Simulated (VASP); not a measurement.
# HfSiF (P3m1) in VASP: notebook

The runs below take HfSiF through single point, relaxation of cell and atoms, with PBE.

Program: VASP 6.6.1. These are calculated values, not measurements. Logs are shortened: lines on timing, memory, paths and dates and some standing lists are left out, and cuts for length are marked.

## Step 1: The cell of the first run

It takes space group P3m1 (No. 156, trigonal). The conventional cell has a = 2.968 Å, b = 2.968 Å, c = 8.261 Å, α = 90.00°, β = 90.00°, γ = 120.00°. Hf (site symmetry 3m) has 3 F at 2.26 Å and 1 Si at 2.65 Å and 6 Hf at 2.97 Å within 3.0 Å. Si (site symmetry 3m) has 1 Hf at 2.65 Å and 6 Si at 2.97 Å within 3.5 Å. Within 3.0 Å of F (site symmetry 3m) lie 3 Hf at 2.26 Å and 6 F at 2.97 Å.

## Step 2: Single point, PBE

INCAR

```
PREC = Accurate
ENCUT = 520
EDIFF = 1E-6
ISMEAR = 0
SIGMA = 0.1
LREAL = F
LASPH = T
NELM = 100
ALGO = Normal
ISIF = 2
LWAVE = F
LCHARG = F
GGA = PE
NBANDS = 18
```

KPOINTS

```
Automatic mesh
0
Gamma
  18 18 6
```

POSCAR

```
HfSiF
1.0
    2.9684313765      0.0000000000      0.0000000000
   -1.4842156883      2.5707369815      0.0000000000
    0.0000000000      0.0000000000      8.2613284723
Hf Si F
1 1 1
Direct
    0.0000000000      0.0000000000      0.1199439950
    0.0000000000      0.0000000000      0.4404295247
    0.6666666667      0.3333333333      0.9413040903
```

Potentials or basis: VASP PAW PBE potentials, release 64 (Hf_pv, Si, F).

On the command line:

```console
> cat potpaw_PBE.64/Hf_pv/POTCAR potpaw_PBE.64/Si/POTCAR potpaw_PBE.64/F/POTCAR > POTCAR
> mpirun -np 1 vasp_std > vasp.out
```

OUTCAR:

```text
PREC = Accurate
   ENCUT = 520
   EDIFF = 1E-6
   ISMEAR = 0
   LREAL = F
   LASPH = T
   NELM = 100
   ISIF = 2
   GGA = PE

 ion  position               nearest neighbor table
   1  0.000  0.000  0.120-   3 2.26   3 2.26   3 2.26   2 2.65
   2  0.000  0.000  0.440-   1 2.65
   3  0.667  0.333  0.941-   1 2.26   1 2.26   1 2.26

  LATTYP: Found a hexagonal cell.
 ALAT       =     2.9684313765
 C/A-ratio  =     2.7830619693

  Lattice vectors:

 A1 = (   2.9684313765,   0.0000000000,   0.0000000000)
 A2 = (  -1.4842156883,   2.5707369815,   0.0000000000)
 A3 = (   0.0000000000,   0.0000000000,   8.2613284723)

Analysis of symmetry for initial positions (statically):
=====================================================================
 Subroutine PRICEL returns:
 Original cell was already a primitive cell.

 Routine SETGRP: Setting up the symmetry group for a
 hexagonal supercell.

 Subroutine GETGRP returns: Found  6 space group operations
 (whereof  6 operations were pure point group operations)
 out of a pool of 24 trial point group operations.

The static configuration has the point symmetry C_3v.

Analysis of symmetry for dynamics (positions and initial velocities):
=====================================================================
 Subroutine PRICEL returns:
 Original cell was already a primitive cell.

 Routine SETGRP: Setting up the symmetry group for a
 hexagonal supercell.

 Subroutine GETGRP returns: Found  6 space group operations
 (whereof  6 operations were pure point group operations)
 out of a pool of 24 trial point group operations.

The dynamic configuration has the point symmetry C_3v.

 Subroutine INISYM returns: Found  6 space group operations
 (whereof  6 operations are pure point group operations),
 and found     1 'primitive' translations

----------------------------------------------------------------------------------------

                                     Primitive cell

  volume of cell :      63.0427

  direct lattice vectors                    reciprocal lattice vectors
     2.968431376  0.000000000  0.000000000     0.336878261  0.194496755  0.000000000
    -1.484215688  2.570736982  0.000000000     0.000000000  0.388993509  0.000000000
     0.000000000  0.000000000  8.261328472     0.000000000  0.000000000  0.121045907

  length of vectors
     2.968431376  2.968431377  8.261328472     0.388993509  0.388993509  0.121045907

  position of ions in fractional coordinates (direct lattice)
     0.000000000  0.000000000  0.119943995
     0.000000000  0.000000000  0.440429525
     0.666666667  0.333333333  0.941304090

  ion indices of the primitive-cell ions
   primitive index   ion index
                 1           1
                 2           2
                 3           3

----------------------------------------------------------------------------------------

 KPOINTS: Automatic mesh

Automatic generation of k-mesh.
 Grid dimensions read from file:
 generate k-points for:   18   18    6

 Generating k-lattice:

  Cartesian coordinates                     Fractional coordinates (reciprocal lattice)
     0.018715459  0.010805375  0.000000000     0.055555556  0.000000000  0.000000000
     0.000000000  0.021610751  0.000000000     0.000000000  0.055555556  0.000000000
     0.000000000  0.000000000  0.020174318     0.000000000  0.000000000  0.166666667

  Length of vectors
     0.021610751  0.021610751  0.020174318

  Shift w.r.t. Gamma in fractional coordinates (k-lattice)
     0.000000000  0.000000000  0.000000000

 Subroutine IBZKPT returns following result:
 ===========================================

 Found    202 irreducible k-points:

 Following reciprocal coordinates:
            Coordinates               Weight
  0.000000  0.000000  0.000000      1.000000
  0.055556 -0.000000  0.000000      6.000000
  0.111111 -0.000000  0.000000      6.000000
  0.166667 -0.000000  0.000000      6.000000
  0.222222  0.000000  0.000000      6.000000
  0.277778 -0.000000  0.000000      6.000000
[... 16 lines left out ...]
  0.333333  0.111111  0.000000     12.000000
  0.388889  0.111111  0.000000     12.000000
 [... further k-points ...]
   k-points           NKPTS =    202   k-points in BZ     NKDIM =    202   number of bands    NBANDS=     18
   number of dos      NEDOS =    301   number of ions     NIONS =      3
   total plane-waves  NPLWV =  36864
   dimension x,y,z NGX =    24 NGY =   24 NGZ =   64
   dimension x,y,z NGXF=    48 NGYF=   48 NGZF=  128
   ions per type =               1   1   1
   NGX,Y,Z   is equivalent  to a cutoff of  13.44, 13.44, 12.88 a.u.
   NGXF,Y,Z  is equivalent  to a cutoff of  26.88, 26.88, 25.76 a.u.
 SYSTEM =  unknown system
   PREC   = accura    normal or accurate (medium, high low for compatibility)
   ISTART =      0    job   : 0-new  1-cont  2-samecut
   ICHARG =      2    charge: 1-file 2-atom 10-const
   ISPIN  =      1    spin polarized calculation?
   LNONCOLLINEAR =      F non collinear calculations
   LSORBIT =      F    spin-orbit coupling
   LASPH  =      T    aspherical Exc in radial PAW
   ENCUT  =  520.0 eV  38.22 Ry    6.18 a.u.   5.52  5.52 15.36*2*pi/ulx,y,z
   NELM   =    100;   NELMIN=  2; NELMDL= -5     # of ELM steps
   EDIFF  = 0.1E-05   stopping-criterion for ELM
   LREAL  =      F    real-space projection
   EDIFFG = 0.1E-04   stopping-criterion for IOM
   NSW    =      0    number of steps for IOM
   IBRION =     -1    ionic relax: 0-MD 1-quasi-New 2-CG
   NFREE  =      0    steps in history (QN), initial steepest desc. (CG)
   ISIF   =      2    stress and relaxation
   ISYM   =      2    0-nonsym 1-usesym 2-fastsym
   POTIM  = 0.5000    time-step for ionic-motion
   TEBEG  =    0.0;   TEEND  =   0.0 temperature during run
   PSTRESS=    0.0 pullay stress
   NELECT =      21.0000    total number of electrons
   NUPDOWN=      -1.0000    fix difference up-down
   EMIN   =  10.00;   EMAX   =-10.00  energy-range for DOS
   EFERMI =   0.00;   METHOD = LEGACY
   ISMEAR =     0;   SIGMA  =   0.10  broadening in eV -4-tet -1-fermi 0-gaus
   EFERMI_NEDOS =   21; number of points for ismear=-14 and -15
   IALGO  =     38    algorithm
   IMIX   =      4    mixing-type and parameters
     AMIX     =   0.40;   BMIX     =  1.00
     AMIX_MAG =   1.60;   BMIX_MAG =  1.00
  volume/ion in A,a.u.               =      21.01       141.81
  Fermi-wavevector in a.u.,A,eV,Ry     =   1.134845  2.144545 17.522567  1.287872
  Thomas-Fermi vector in A             =   2.271549
   LORBIT       =      0    0 simple, 1 ext, 2 COOP (PROOUT), +10 PAW based schemes
   GGA     = PE    functional components
   LHFCALC =     F    Hartree Fock is set to
   AEXX    =    0.0000 exact exchange contribution
   IVDW    =     0    specifies the selected vdW correction
   LEPSILON=     F    determine dielectric tensor
   LRPA    =     F    only Hartree local field effects (RPA)
 non-spin polarized calculation
 Gauss-broadening in eV      SIGMA  =   0.10
  energy-cutoff  :      520.00
  volume of cell :       63.04
 maximum number of plane-waves:      1735
 NGX is ok and might be reduce to    24
   NGX = 11   NGY = 11   NGZ = 31

 number of electron      20.9999998 magnetization

 Free energy of the ion-electron system (eV)
  ---------------------------------------------------
  ext. energy  EPLUGINS =         0.00000000
  ---------------------------------------------------
  free energy    TOTEN  =       -19.89319042 eV

  energy without entropy =      -19.88646055  energy(sigma->0) =      -19.88982549

 E-fermi :   3.1401     XC(G=0):  -9.0658

 val. band max:        3.1293675044   @ k =   0.0000   0.2778   0.1667
 cond. band min:       3.1783166393   @ k =   0.2778   0.2778   0.0000
 fundamental gap:      0.0489491350
 Fermi energy:         3.1401296603

 k-point     1 :       0.0000    0.0000    0.0000
  band No.  band energies     occupation
      1     -28.0621      2.00000
      2     -27.2442      2.00000
      3     -27.2442      2.00000
      4     -22.0712      2.00000
      5      -6.8196      2.00000
      6      -4.6395      2.00000
[... 10 lines left out ...]
     17      10.9889      0.00000
     18      11.3494      0.00000

 k-point     2 :       0.0556   -0.0000    0.0000
  band No.  band energies     occupation
      1     -28.0536      2.00000
      2     -27.2844      2.00000
      3     -27.2523      2.00000
      4     -22.0638      2.00000
      5      -6.7543      2.00000
      6      -4.5911      2.00000
[... 10 lines left out ...]
     17      10.7298      0.00000
     18      11.1385      0.00000

 k-point     3 :       0.1111   -0.0000    0.0000
  band No.  band energies     occupation
      1     -28.0298      2.00000
      2     -27.3980      2.00000
      3     -27.2759      2.00000
      4     -22.0441      2.00000
      5      -6.5592      2.00000
      6      -4.4615      2.00000
[... 10 lines left out ...]
     17      10.5454      0.00000
     18      10.6726      0.00000

 k-point     4 :       0.1667   -0.0000    0.0000
  band No.  band energies     occupation
      1     -27.9957      2.00000
      2     -27.5641      2.00000
      3     -27.3117      2.00000
      4     -22.0174      2.00000
      5      -6.2377      2.00000
      6      -4.2937      2.00000
[... 375 lines left out ...]
      4     -21.9372      2.00000
      5      -4.6150      2.00000
      6      -4.1061      2.00000
[... 10 lines left out ...]
     17       9.1930      0.00000
     18      11.5464      0.00000

 k-point    23 :       0.3333    0.1111    0.0000
  band No.  band energies     occupation
      1     -28.3227      2.00000
      2     -27.7534      2.00000
      3     -27.5651      2.00000
      4     -21.9244      2.00000
      5      -4.5990      2.00000
      6      -3.8618      2.00000
[... 10 lines left out ...]
     17      10.1461      0.00000
     18      10.8956      0.00000

 k-point    24 :       0.3889    0.1111    0.0000
  band No.  band energies     occupation
      1     -28.4034      2.00000
      2     -27.7292      2.00000
      3     -27.5948      2.00000
      4     -21.9171      2.00000
      5      -4.6623      2.00000
      6      -3.8588      2.00000
[... 10 lines left out ...]
     17      10.0585      0.00000
     18      11.3347      0.00000

 [... further k-points ...]
[... 5 lines left out ...]
  --------------------------------------------------------------------------------------
  -------------------------------------------------------------------------------------
  Total       -0.2414750     -0.2414750     -0.2583751      0.0000000      0.0000000      0.0000000
  in kB       -6.1368872     -6.1368872     -6.5663902      0.0000000      0.0000000      0.0000000
  external PRESSURE =      -6.2800549 kB  Pullay stress =       0.0000000 kB

 VOLUME and BASIS-vectors are now :
 -----------------------------------------------------------------------------
  energy-cutoff  :      520.00
  volume of cell :       63.04
      direct lattice vectors                 reciprocal lattice vectors
     2.968431376  0.000000000  0.000000000     0.336878261  0.194496755  0.000000000
    -1.484215688  2.570736982  0.000000000     0.000000000  0.388993509  0.000000000
     0.000000000  0.000000000  8.261328472     0.000000000  0.000000000  0.121045907

 POSITION                                       TOTAL-FORCE (eV/Angst)
 -----------------------------------------------------------------------------------
      0.00000      0.00000      0.99090        -0.000000      0.000000     -0.154183
      0.00000      0.00000      3.63853        -0.000000      0.000000      0.001828
      1.48422      0.85691      7.77642         0.000000     -0.000000      0.152354
 -----------------------------------------------------------------------------------
    total drift:                               -0.000000      0.000000     -0.000263

  FREE ENERGIE OF THE ION-ELECTRON SYSTEM (eV)
  ---------------------------------------------------
  free  energy   TOTEN  =       -19.8931904155 eV

  energy  without entropy=      -19.8864605545  energy(sigma->0) =      -19.88982549
```

It took 1.9 min on 1 thread of Intel Xeon Platinum 8488C (Sapphire Rapids), shared host; peak memory 0.37 GiB.

Results:

| Item | Value |
| --- | --- |
| Free energy | -19.8932 eV |
| Pressure | -0.6 GPa |
| Largest force | 0.154 eV/Å |

Forces in eV/Å, atoms in the order of the input:
```
Hf   0.000  0.000 -0.154
Si   0.000  0.000  0.002
F    0.000  0.000  0.152
```

Levels at points of the mesh, in eV from the Fermi level:
```csv
k point,band 8,band 9,band 10,band 11,band 12,band 13
"(0.00, 0.00, 0.00)",-6.28,-3.65,-2.15,1.74,1.74,2.46
"(0.50, 0.00, 0.00)",-5.42,-3.91,-1.92,0.27,0.59,3.53
"(0.00, 0.00, 0.50)",-6.28,-3.89,-1.94,1.74,1.74,3.41
"(0.50, 0.00, 0.50)",-5.42,-3.91,-1.93,0.25,0.64,3.53
```

Caveat: spin-orbit coupling is left out, which moves the levels of the heavy elements; an odd number of electrons without spin polarisation forces a metal; a magnetic or distorted state may lie lower.

## Step 3: Relaxation of cell and atoms, PBE

This run uses another cell than the first one, of 20.05 Å³/atom, 0.954 times its volume.

INCAR

```
PREC = Accurate
ENCUT = 600
EDIFF = 1E-6
ISMEAR = 0
SIGMA = 0.1
LREAL = F
LASPH = T
NELM = 100
ALGO = Normal
ISIF = 3
LWAVE = F
LCHARG = F
GGA = PE
IBRION = 2
NSW = 100
EDIFFG = -0.01
```

KPOINTS

```
regular mesh
0
Gamma
  18 18 6
```

POSCAR

```
HfSiF
1.0
    2.9538033874      0.0000000000      0.0000000000
   -1.4769016937      2.5580687712      0.0000000000
    0.0000000000      0.0000000000      7.9604813557
Hf Si F
1 1 1
Direct
    0.0000000000      0.0000000000      0.1164876642
    0.0000000000      0.0000000000      0.4546456165
    0.6666666667      0.3333333333      0.9305443293
```

Potentials or basis: VASP PAW PBE potentials, release 64 (Hf_pv, Si, F).

On the command line:

```console
> cat potpaw_PBE.64/Hf_pv/POTCAR potpaw_PBE.64/Si/POTCAR potpaw_PBE.64/F/POTCAR > POTCAR
> mpirun -np 1 vasp_std > vasp.out
```

Wall time 16 min (1 thread of Intel Xeon Platinum 8488C (Sapphire Rapids), shared host); peak memory 0.41 GiB.

It converged, with:

| Quantity | Value |
| --- | --- |
| Free energy | -19.8950 eV |
| Relaxed volume | 20.36 Å³/atom |
| Relaxed cell | a = 2.961 Å, b = 2.961 Å, c = 8.044 Å, α = 90.00°, β = 90.00°, γ = 120.00° |
| Space group after relaxing (to 0.05 Å) | P3m1 (No. 156) |
| Energy gained by relaxing | 2.0 meV/atom |
| Ionic steps | 25 |
| Pressure after relaxing | 0.0 GPa |
| Largest force after relaxing | 0.009 eV/Å |

Forces on the atoms (eV/Å):
```
Hf   0.000  0.000  0.008
Si   0.000  0.000 -0.009
F    0.000  0.000  0.001
```

The path:
```
step  energy change (eV)  largest force (eV/Å)  pressure (GPa)  volume (Å³)
   1              0.0000                0.2178           -0.62        60.15
   2             -0.0049                0.0721            0.52        59.47
   3             -0.0051                0.0705            0.35        59.58
   4             -0.0054                0.0573           -0.07        59.86
   5             -0.0055                0.0219            0.06        59.78
   6             -0.0055                0.0137            0.03        59.84
   7             -0.0055                0.0225           -0.02        59.90
   8             -0.0055                0.0200           -0.04        59.88
   9             -0.0055                0.0170           -0.02        59.86
  10             -0.0056                0.0143            0.02        59.87
  11             -0.0056                0.0262            0.10        59.88
  12             -0.0056                0.0249            0.10        59.89
  13             -0.0056                0.0232            0.10        59.91
  14             -0.0057                0.0191            0.09        59.95
  15             -0.0057                0.0114            0.09        60.02
  16             -0.0058                0.0103            0.09        60.18
  17             -0.0059                0.0374            0.03        60.49
  18             -0.0059                0.0338            0.03        60.55
  19             -0.0061                0.0230            0.01        60.75
  20             -0.0061                0.0161           -0.11        61.14
  21             -0.0061                0.0129           -0.10        61.10
  22             -0.0061                0.0111           -0.04        60.92
  23             -0.0061                0.0137           -0.07        61.04
  24             -0.0061                0.0132           -0.09        61.07
  25             -0.0061                0.0090           -0.02        61.08
```

Final structure:
```yaml
crystal:
  lattice:
    - [2.96117, 0.00000, 0.00000]
    - [-1.48058, 2.56445, 0.00000]
    - [0.00000, 0.00000, 8.04397]
  atoms:
    - { symbol: Hf, position: [0.00000, 0.00000, 0.11818] }
    - { symbol: Si, position: [0.00000, 0.00000, 0.44751] }
    - { symbol: F, position: [0.66667, 0.33333, 0.93599] }
```

Levels at points of the mesh, in eV from the Fermi level:
| k point | band 6 | band 7 | band 8 | band 9 | band 10 | band 11 | band 12 | band 13 | band 14 |
| --- | --- | --- | --- | --- | --- | --- | --- | --- | --- |
| (0.00, 0.00, 0.00) | -7.87 | -6.37 | -6.37 | -3.63 | -2.19 | 1.75 | 1.75 | 2.44 | 4.79 |
| (0.50, 0.00, 0.00) | -7.14 | -6.63 | -5.41 | -3.93 | -1.94 | 0.27 | 0.57 | 3.56 | 5.31 |
| (0.00, 0.00, 0.50) | -7.80 | -6.37 | -6.37 | -3.94 | -1.92 | 1.75 | 1.75 | 3.49 | 4.12 |
| (0.50, 0.00, 0.50) | -7.14 | -6.63 | -5.42 | -3.94 | -1.95 | 0.24 | 0.64 | 3.57 | 5.14 |

Caveat: spin-orbit coupling is left out, which moves the levels of the heavy elements; an odd number of electrons without spin polarisation forces a metal; a magnetic or distorted state may lie lower.

(Continued in part 2 of 2.)
